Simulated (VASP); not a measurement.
Set up this calculation in VASP 6.6.1, as the native input.

| Quantity | Value |
| --- | --- |
| Task | single point |
| Functional | PBEsol |
| Potentials or basis | VASP PAW PBE potentials, release 64 (Ag) |
| Cutoff | 500 eV |
| k mesh | 10 × 10 × 13 |
| Occupations | fermi-dirac, width 0.08 eV |
| Spin | no spin polarisation |
| Dipole correction | no |
| Further INCAR settings | ALGO = Normal; EDIFF = 1e-06; NBANDS = 24 |

The structure of Ag lies in POSCAR:

```
Ag
1.0
    3.8702301958      0.0000000000      0.0000000000
   -1.9351150979      3.3517176681      0.0000000000
    0.0000000000      0.0000000000      2.3121600652
Ag
3
Direct
    0.0000000000      0.0000000000      0.0000000000
    0.3333333333      0.6666666667      0.5000000000
    0.6666666667      0.3333333333      0.5000000000
```

This isn't the form of Ag at room conditions, which is fcc.

One way to write it, as run:

INCAR

```
SYSTEM = Ag
ALGO = Normal ; EDIFF = 1E-6
ENCUT = 500 ; GGA = PS
GGA_COMPAT = .FALSE. ; ISIF = 2
ISMEAR = -1 ; LASPH = .TRUE.
LCHARG = .FALSE. ; LREAL = .FALSE.
LWAVE = .FALSE. ; NBANDS = 24
NELM = 120 ; PREC = Accurate
SIGMA = 0.08
```

KPOINTS

```
k-points
0
G
  10 10 13
  0 0 0
```

Potentials or basis: VASP PAW PBE potentials, release 64 (Ag).

The run is started by

```bash
$ cat potpaw_PBE.64/Ag/POTCAR > POTCAR
$ mpirun -np 1 vasp_std > vasp.out
```

It gave:

The pressure is 258.8 GPa. The band gap on the k mesh is zero (an odd number of electrons rules out a gap without spin polarisation).

Caveat: the cell stands under pressure; the PAW data sets were made with another functional, which shifts forces and pressure a little.

Run time: 40 s on 1 thread of Intel Xeon 8481C (shared host), peak memory 0.18 GiB.
